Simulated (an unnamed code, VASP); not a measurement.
**Sn in VASP and in the unnamed code**

INCAR

```
  PREC = Accurate
  ENCUT = 520
  EDIFF = 1E-7
  ISMEAR = -1
  SIGMA = 0.1
  LREAL = False
  LASPH = True
  NELM = 80
  ALGO = Normal
  ISIF = 2
  LWAVE = False
  LCHARG = False
  GGA = CA
  NBANDS = 21
```

File KPOINTS:

```
Automatic mesh
0
Gamma
  5 5 5
```

File POSCAR:

```
Sn
1.0
    0.0000000000      3.2380799619      3.2380799619
    3.2380799619      0.0000000000      3.2380799619
    3.2380799619      3.2380799619      0.0000000000
Sn
2
Direct
    0.5000000000      0.5000000000      0.5000000000
    0.7500000000      0.7500000000      0.7500000000
```

Input for the unnamed code:

```yaml
crystal:
  lattice:
    - [0.0, 3.2380799619, 3.2380799619]
    - [3.2380799619, 0.0, 3.2380799619]
    - [3.2380799619, 3.2380799619, 0.0]
  atoms:
    - { symbol: Sn, position: [0.5, 0.5, 0.5] }
    - { symbol: Sn, position: [0.75, 0.75, 0.75] }
hamiltonian:
  xc: lda
  pseudopotentials:
    kind: paw
    paw:
      Sn: "pseudopotentials/Sn.paw"
basis:
  ecutwfc: 420
  fft_grid_basis: typed
kpoints:
  mp_grid: { grid: [5, 5, 5], shift: [0, 0, 0] }
magnetization:
  spin_polarized: false
scf:
  occupations: { method: fermi_dirac, width: 0.1 }
  lower_state_search: "off"
output:
  stress: true
  write_density: true
  write_potential: true
  elf: true
  volumetric_format: npy
```

Alike in both runs: task single point; functional LDA; k mesh 5 × 5 × 5; occupations fermi-dirac, width 0.1 eV; no spin polarisation.

|  | VASP | unnamed code |
| --- | --- | --- |
| version | VASP 6.6.1 | unnamed code |
| potentials or method | VASP PAW LDA potentials, release 64 (Sn_d), cutoff 520 eV | plane waves (420 eV) with PAW, scalar-relativistic |
| valence electrons in the cell | 28 | 28 |

|  | VASP | unnamed code | unnamed code less VASP |
| --- | --- | --- | --- |
| pressure (GPa) | 0.2 | 0.2 | +0.01 |

LDA's correlation is that of Perdew and Zunger in VASP and of Perdew and Wang (1992) in the unnamed code.

Run times:

- unnamed code: 0.41 s of wall time on 2 threads of an Intel Xeon 6975P-C (Granite Rapids), started by `dft run input.yaml --threads 2 --pin off --max-ram 5120MiB --backend cpu --events-out ev --progress --plain --runs-dir out`.

Each run was timed once on a host shared with other jobs, which can slow it. A time includes anything else that the run computed. The unnamed code was a development build.
